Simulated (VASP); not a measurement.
# BaZrO3: single point with LDA

BaZrO3:

```
Ba Zr O
1.0
     4.03340    0.00000    0.00000
     0.00000    4.48962    0.00000
     0.00000    0.00000    4.14745
Ba Zr O
1 1 3
Direct
  0.50000 0.50000 0.50000
  0.00000 0.00000 0.00000
  0.50000 0.00000 0.00000
  0.00000 0.50000 0.00000
  0.00000 0.00000 0.50000
```

This cell differs from its parent crystal: normal strain along x -0.0275, normal strain along y +0.0825.

- Program: VASP 6.6.1
- Task: single point
- Functional: LDA
- Potentials or basis: VASP PAW LDA potentials, release 64 (Ba_sv, Zr_sv, O_h)
- Cutoff: 1340 eV
- k mesh: 6 × 6 × 6
- Occupations: gaussian, width 0.05 eV
- Spin: no spin polarisation
- Dipole correction: no
- Further INCAR settings: ALGO = Normal; EDIFF = 1e-06; NBANDS = 28

The pressure is -4.7 GPa and the band gap on the k mesh is 2.76 eV (least direct gap 2.99 eV).

Stress tensor (GPa, compression positive):
```
  5.33   0.00   0.00
  0.00 -16.61   0.00
  0.00   0.00  -2.68
```

Levels at points of the mesh, in eV from the valence-band top:
```tsv
k point	band 18	band 19	band 20	band 21	band 22	band 23
(0.00, 0.00, 0.00)	-0.45	-0.29	-0.22	2.76	2.90	3.21
(0.50, 0.00, 0.00)	-1.74	-0.65	-0.56	3.32	5.95	6.04
(0.00, 0.50, 0.00)	-1.25	-0.52	-0.43	3.49	4.78	4.81
(0.50, 0.50, 0.00)	-1.16	-0.84	-0.35	4.83	5.93	6.21
(0.00, 0.00, 0.50)	-1.69	-0.66	-0.46	3.37	5.59	5.70
(0.50, 0.00, 0.50)	-0.66	-0.65	-0.05	5.53	5.82	5.83
(0.00, 0.50, 0.50)	-1.34	-0.70	-0.36	4.85	5.65	5.83
(0.50, 0.50, 0.50)	-0.15	-0.10	0.00	5.43	5.50	6.07
```

It took 7.5 min on 1 thread of Intel(R) Xeon(R) Platinum 8488C (Sapphire Rapids), on a shared host, peak memory 0.67 GiB.

Caveat: the cell differs from its parent crystal (normal strain along x -0.0275, normal strain along y +0.0825); the stress differs along the axes, from -17 to 5 GPa; spin-orbit coupling is left out, which moves the levels of the heavy elements. A k mesh can miss the band edges.
